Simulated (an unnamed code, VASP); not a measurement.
## One calculation of SrCl2, two programs

Contents of POSCAR:

```
SrCl2
1.0
    4.4072489055      0.0000000000      0.0000000000
   -2.2036244528      3.8167895130      0.0000000000
    0.0000000000      0.0000000000      5.5960650195
Sr Cl
1 2
Direct
    0.0000000000      0.0000000000      0.0000000000
    0.3333333333      0.6666666667      0.2486950203
    0.6666666667      0.3333333333      0.7513049797
```

File INCAR.step1:

```
SYSTEM = SrCl2
PREC = Accurate ; ENCUT = 520
EDIFF = 1E-5 ; ISMEAR = 0
SIGMA = 0.01 ; LREAL = .False.
LASPH = .True. ; NELM = 100
ALGO = Normal ; ISIF = 2
LWAVE = .True. ; NBANDS = 19
GGA = PE
```

The input INCAR.step2:

```
SYSTEM = SrCl2
PREC = Accurate ; ENCUT = 520
EDIFF = 1E-6 ; ISMEAR = 0
SIGMA = 0.01 ; LREAL = .False.
LASPH = .True. ; NELM = 100
ALGO = Normal ; ISIF = 2
LWAVE = .False. ; LCHARG = .True.
GGA = PE ; LHFCALC = .True.
AEXX = 0.75 ; HFSCREEN = 0.1
PRECFOCK = Normal ; LELF = .True.
LVHAR = .True. ; NBANDS = 19
ISTART = 1
```

Contents of KPOINTS:

```
Automatic mesh
0
Gamma
  6 6 2
  0 0 0
```

Input for the unnamed code:

```yaml
crystal:
  lattice:
    - [4.4072489055, 0.0, 0.0]
    - [-2.2036244528, 3.816789513, 0.0]
    - [0.0, 0.0, 5.5960650195]
  atoms:
    - { symbol: Sr, position: [0.0, 0.0, 0.0] }
    - { symbol: Cl, position: [0.3333333333, 0.6666666667, 0.2486950203] }
    - { symbol: Cl, position: [0.6666666667, 0.3333333333, 0.7513049797] }
kpoints:
  mp_grid: { grid: [6, 6, 2] }
hamiltonian:
  xc: { exchange: pbe, correlation: pbe, exx: { coeff: 0.75, omega: 0.1 } }
scf:
  occupations: { method: fixed }
  n_extra_bands: 4
output:
  forces: true
  stress: true
  eigenvalues: true
```

Alike in both runs: task single point; functional PBE-based screened hybrid with a share of 0.75 of exact exchange and HFSCREEN = 0.1; k mesh 6 × 6 × 2; no spin polarisation.

|  | VASP | unnamed code |
| --- | --- | --- |
| version | VASP 6.6.1 | unnamed code |
| potentials or method | VASP PAW PBE potentials, release 64 (Sr_sv, Cl) | plane waves |
| plane-wave cutoff (eV) | 520 | 420 |
| occupations | gaussian, width 0.01 eV | fixed |
| valence electrons in the cell | 24 | 24 |

VASP gave:

| Item | Value |
| --- | --- |
| gap on the k mesh at the Fermi level (eV) | 10.23 |
| pressure (GPa) | -0.1 |
| traceless stress, the component that is largest in VASP (GPa) | 0.00 |
| rms of the force components (eV/Å) | 0.074 |

Task: Estimate the unnamed code's values.

Result: gap on the k mesh at the Fermi level (eV): 10.23; pressure (GPa): -0.1; traceless stress, the component that is largest in VASP (GPa): 0.09; rms of the force components (eV/Å): 0.083.

VASP's potentials were made for PBE, not for PBE-based screened hybrid. Atom by atom the forces differ by 0.009 eV/Å (rms over components). The unnamed code's warnings: stress exchange threshold loose, stress scf threshold loose.

The k mesh is coarse, so the values compare programs but aren't converged.

Time and hardware:

- unnamed code: 31 s of wall time on 4 threads of an Arm Neoverse N1, started by `dft run input.yaml --threads 4 --pin off --max-ram 3686MiB --backend cpu --events-out ev --progress --plain --runs-dir out`.

Each time is that of a single run on a shared host, so it is rough. A run may also have computed things that aren't shown. The unnamed code was a development build.
